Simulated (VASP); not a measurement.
BPWSeS (an interface model), 5 atoms in the cell. The cell holds layers of an interface, 5 atoms: a = 3.182 Å, b = 3.182 Å, c = 21.200 Å, α = 90.00°, β = 90.00°, γ = 120.00°. 

* Program: VASP 6.6.1
* Task: relaxation of the atoms
* Functional: LDA
* Potentials or basis: VASP PAW LDA potentials, release 64 (S, W_sv, Se, B, P)
* Cutoff: 450 eV
* k mesh: 12 × 12 × 1
* Occupations: gaussian, width 0.04 eV
* Spin: no spin polarisation
* Dipole correction: yes
* Further INCAR settings: ALGO = Normal; EDIFF = 1e-07; NELMDL = -8; IBRION = 2; EDIFFG = -0.006; NSW = 90
* Atoms held along some axes (from 0): atom 0 along a and b; atom 3 along a and b

Potentials or basis: VASP PAW LDA potentials, release 64 (S, W_sv, Se, B, P).

Command:

```sh
$ cat potpaw_LDA.64/S/POTCAR potpaw_LDA.64/W_sv/POTCAR potpaw_LDA.64/Se/POTCAR potpaw_LDA.64/B/POTCAR potpaw_LDA.64/P/POTCAR > POTCAR
$ mpirun -np 1 vasp_std > vasp.out
```

Hardware: 1 thread of Intel Xeon 8259CL, with other jobs on the host.

Problem. How long does it take, and how much memory?

Solution. Wall time 41 min on 1 thread of Intel Xeon 8259CL, with other jobs on the host, peak memory 0.3 GiB. Counts: scf iterations 350, k points 19, ion steps 39.
